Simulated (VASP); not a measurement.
Set up this calculation in VASP 6.6.1, as the native input.

```
Task                   : single point
Functional             : PBE
Potentials or basis    : VASP PAW PBE potentials, release 64 (C, S)
Cutoff                 : 600 eV
k mesh                 : 4 × 2 × 2
Occupations            : gaussian, width 0.1 eV
Spin                   : no spin polarisation
Dipole correction      : no
Further INCAR settings : ALGO = Normal; EDIFF = 1e-06; NBANDS = 77
```

The structure of C3S8 lies in POSCAR:

```
C3S8
1.0
    4.8003495087      0.0426384535     -0.0455712285
   -0.3066439517      9.3665948134      0.1236607726
   -1.5207522370     -2.3454828913     12.1641339108
C S
6 16
Direct
    0.6401130340      0.9713189007      0.3135446938
    0.3598869660      0.0286810993      0.6864553062
    0.3528367443      0.2091944131      0.3190224620
    0.6471632557      0.7908055869      0.6809775380
    0.3156964203      0.1439224532      0.2106275286
    0.6843035797      0.8560775468      0.7893724714
    0.8361592211      0.8381657556      0.3453739644
    0.1638407789      0.1618342444      0.6546260356
    0.5663683417      0.1203738755      0.4086165615
    0.4336316583      0.8796261245      0.5913834385
    0.4870468828      0.9827489328      0.1803630650
    0.5129531172      0.0172510672      0.8196369350
    0.1940187901      0.3658582439      0.3781789699
    0.8059812099      0.6341417561      0.6218210301
    0.3942818017      0.5376742646      0.3286786429
    0.6057181983      0.4623257354      0.6713213571
    0.1699296938      0.5527957917      0.1770199062
    0.8300703062      0.4472042083      0.8229800938
    0.3085221515      0.3815202562      0.0719450324
    0.6914778485      0.6184797438      0.9280549676
    0.0998230368      0.1985824210      0.1005392185
    0.9001769632      0.8014175790      0.8994607815
```

The input as run:

INCAR

```
SYSTEM = C3S8
PREC     = Accurate       ! precision mode
ENCUT    = 600            ! plane-wave cutoff, eV
EDIFF    = 1E-6           ! SCF threshold, eV
ISMEAR   = 0              ! smearing method
SIGMA    = 0.1            ! smearing width, eV
LREAL    = .FALSE.        ! projectors in reciprocal space
LASPH    = .TRUE.         ! aspherical terms in the spheres
NELM     = 120            ! most SCF steps
ALGO     = Normal         ! electronic algorithm
ISIF     = 2              ! what is computed and relaxed
LWAVE    = .FALSE.        ! write WAVECAR
LCHARG   = .FALSE.        ! write CHGCAR
GGA      = PE             ! functional
NBANDS   = 77             ! bands
GGA_COMPAT= .FALSE.
```

KPOINTS

```
regular mesh
0
G
  4 2 2
  0 0 0
```

Potentials or basis: VASP PAW PBE potentials, release 64 (C, S).

The run is started by

```bash
$ cat potpaw_PBE.64/C/POTCAR potpaw_PBE.64/S/POTCAR > POTCAR
$ mpirun -np 1 vasp_std > vasp.out
```

Results of the run:

| Item | Value |
| --- | --- |
| Pressure | -0.3 GPa |
| Largest force | 0.178 eV/Å |
| Band gap on the k mesh | 1.66 eV (least direct gap 1.74 eV) |

Caveat: this functional lacks dispersion, which holds the molecules together, so the pressure and a relaxed volume are unreliable.

It took 30 min on 1 thread of Intel Xeon 8259CL (shared host), peak memory 0.84 GiB.
